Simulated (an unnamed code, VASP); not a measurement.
One calculation of CoSi2, two programs

```
CELL_PARAMETERS angstrom
3.75649 0.00000 0.00000
-1.87824 3.25321 0.00000
0.00000 0.00000 28.80222
ATOMIC_POSITIONS crystal
Si 0.00000 0.00000 0.26040
Si 0.33333 0.66667 0.31364
Si 0.66667 0.33333 0.36689
Si 0.00000 0.00000 0.42013
Si 0.33333 0.66667 0.47338
Si 0.66667 0.33333 0.52662
Si 0.00000 0.00000 0.57987
Si 0.33333 0.66667 0.63311
Si 0.66667 0.33333 0.68636
Si 0.00000 0.00000 0.73960
Co 0.66667 0.33333 0.28702
Co 0.33333 0.66667 0.39351
Co 0.00000 0.00000 0.50000
Co 0.66667 0.33333 0.60649
Co 0.33333 0.66667 0.71298
```

Alike in both runs: task single point; functional PBEsol; k mesh 9 × 9 × 1; occupations gaussian, width 0.1 eV; no spin polarisation.

|  | VASP | unnamed code |
| --- | --- | --- |
| version | VASP 6.6.1 | unnamed code |
| potentials or method | VASP PAW PBE potentials, release 64 (Si, Co) | scalar-relativistic, plane waves, PAW |
| plane-wave cutoff (eV) | 520 | 420 |
| valence electrons in the cell | 85 | 125 |

|  | VASP | unnamed code | unnamed code less VASP |
| --- | --- | --- | --- |
| gap on the k mesh at the Fermi level (eV) | none | none | - |
| rms of the force components (eV/Å) | 0.174 | 0.176 | +0.0022 |

VASP's potentials were made for PBE, not for PBEsol. A gap of «none» marks a metal or a gap that the smearing closes. The functional is the same, so the differences come from potentials, cutoffs and numerics. VASP's potentials hold 85 valence electrons a cell and the unnamed code's 125, so a difference there can come from the potentials and not from the codes. The unnamed code's warnings: xc potential rough in thin density.

How long it took:

|  | VASP | unnamed code |
| --- | --- | --- |
| wall time | not given | 14 s |
| run on | 1 core | 2 threads |
| processor | Intel Xeon 8259CL | AMD EPYC 9R45 (Zen 5) |
| launch command | `mpirun -np 1 vasp_std > vasp.out` | `dft run input.yaml --threads 2 --pin off --max-ram 5120MiB --backend cpu --events-out ev --progress --plain --runs-dir out` |

Each run was timed once on a host shared with other jobs, which can slow it. A run may also have computed things that aren't shown. The unnamed code was a development build.
